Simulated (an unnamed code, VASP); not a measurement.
GaSb in VASP and in the unnamed code

The input INCAR:

```
ALGO     = Normal         # electronic algorithm
DIPOL    = 0.5 0.5 0.500
EDIFF    = 1E-6           # SCF threshold, eV
ENCUT    = 400            # plane-wave cutoff, eV
GGA      = PE             # functional
GGA_COMPAT= False        
IDIPOL   = 3            
ISIF     = 2              # what is computed and relaxed
ISMEAR   = 0              # smearing method
IVDW     = 12             # dispersion correction
LASPH    = True           # aspherical terms in the spheres
LCHARG   = True           # write CHGCAR
LDIPOL   = True         
LELF     = True           # ELF
LREAL    = False          # projectors in reciprocal space
LVACPOTAV= True         
LVHAR    = True         
LWAVE    = False          # write WAVECAR
NBANDS   = 16             # bands
NELM     = 120            # most SCF steps
NELMDL   = -8           
PREC     = Accurate       # precision mode
SIGMA    = 0.1            # smearing width, eV
```

Contents of KPOINTS:

```
k-points
0
Gamma
  6 6 1
```

Contents of POSCAR:

```
GaSb
1.0
    4.4293168774      0.0000000000      0.0000000000
   -2.2146584387      3.8359009372      0.0000000000
    0.0000000000      0.0000000000     28.0000000000
Ga Sb
1 1
Direct
    0.3333333333      0.6666666667      0.5093214286
    0.6666666667      0.3333333333      0.4906785714
```

Input for the unnamed code:

```yaml
crystal:
  lattice:
    - [4.4293168774, 0.0, 0.0]
    - [-2.2146584387, 3.8359009372, 0.0]
    - [0.0, 0.0, 28.0]
  atoms:
    - { symbol: Ga, position: [0.3333333333, 0.6666666667, 0.5093214286] }
    - { symbol: Sb, position: [0.6666666667, 0.3333333333, 0.4906785714] }
  periodic: [true, true, false]
basis:
  ecutwfc: 420
kpoints:
  mp_grid: { grid: [6, 6, 1] }
hamiltonian:
  xc: pbe
  pseudopotentials: { kind: paw, paw: { folder: soft_1 } }
  dispersion: d3bj
scf:
  occupations: { method: gaussian, width: 0.1 }
output:
  forces: true
  stress: true
  eigenvalues: true
```

Alike in both runs: task single point; functional PBE; dispersion D3(BJ); k mesh 6 × 6 × 1; occupations gaussian, width 0.1 eV; no spin polarisation.

```csv
,VASP,unnamed code
version,VASP 6.6.1,unnamed code
potentials or method,"VASP PAW PBE potentials, release 64 (Ga_d, Sb), cutoff 400 eV","scalar-relativistic, plane waves, PAW"
valence electrons in the cell,18,28
```

The unnamed code gave:

| Item | Value |
| --- | --- |
| gap on the k mesh at the Fermi level (eV) | 0.19 |
| least direct gap on the mesh (eV) | 0.58 |
| rms of the force components (eV/Å) | 0.170 |

**Question.** Estimate VASP's values.

**Answer.** gap on the k mesh at the Fermi level (eV): 0.16; least direct gap on the mesh (eV): 0.56; rms of the force components (eV/Å): 0.169.

Atom by atom the forces differ by 0.001 eV/Å (rms over components). VASP's potentials hold 18 valence electrons a cell and the unnamed code's 28, so a difference there can come from the potentials and not from the codes.

Spin-orbit coupling is off throughout.

Time and hardware:

- unnamed code: 5 s of wall time on 1 thread of an AMD EPYC 7R43 (Zen 3), started by `dft run input.yaml --threads 1 --pin off --max-ram 3072MiB --backend cpu --events-out ev --progress --plain --runs-dir out`.

Each time is that of a single run on a shared host, so it is rough. A time includes anything else that the run computed. The unnamed code was a development build. These times show the scale of the cost.
